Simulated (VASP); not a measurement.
Write the native input for VASP 6.6.1 that does the following.

```
Task                   : single point
Functional             : PBE
Potentials or basis    : VASP PAW PBE potentials, release 64 (In_d, Hg)
Cutoff                 : 400 eV
k mesh                 : 18 × 18 × 1
Occupations            : gaussian, width 0.1 eV
Spin                   : no spin polarisation
Dipole correction      : yes
Further INCAR settings : ALGO = Normal; EDIFF = 1e-06; NBANDS = 53; NELMDL = -8
```

The structure of In4Hg3 lies in POSCAR:

```
In4Hg3
1.0
    3.5720031400      0.0000000000      0.0000000000
   -1.7860015700      3.0934454600      0.0000000000
    0.0000000000      0.0000000000     31.1679901777
In Hg
4 3
Direct
    0.3333333334      0.6666666668      0.2887577912
    0.0000000000      0.0000000000      0.4295859304
    0.6666666666      0.3333333334      0.5813283501
    0.3333333334      0.6666666668      0.7381913038
    0.6666666666      0.3333333334      0.3591718608
    0.3333333334      0.6666666668      0.5054956447
    0.0000000000      0.0000000000      0.6591181198
```

These files were run (other wordings do the same):

INCAR

```
ALGO = Normal
DIPOL = 0.5 0.5 0.509
EDIFF = 1E-6
ENCUT = 400
GGA = PE
GGA_COMPAT = False
IDIPOL = 3
ISIF = 2
ISMEAR = 0
LASPH = True
LCHARG = False
LDIPOL = True
LREAL = False
LWAVE = False
NBANDS = 53
NELM = 120
NELMDL = -8
PREC = Accurate
SIGMA = 0.1
```

KPOINTS

```
k-points
0
Gamma
  18 18 1
```

Potentials or basis: VASP PAW PBE potentials, release 64 (In_d, Hg).

The run is started by

```sh
$ cat potpaw_PBE.64/In_d/POTCAR potpaw_PBE.64/Hg/POTCAR > POTCAR
$ mpirun -np 1 vasp_std > vasp.out
```

Results of the run:

```yaml
Largest_force: 0.543 eV/Å
Band_gap_on_the_k_mesh: zero (bands 44 and 45 overlap by 2.42 eV)
```

Caveat: spin-orbit coupling is left out, which moves the levels of the heavy elements.

Run time: 27 min on 1 thread of Intel Xeon 8259CL (shared host), peak memory 0.58 GiB.
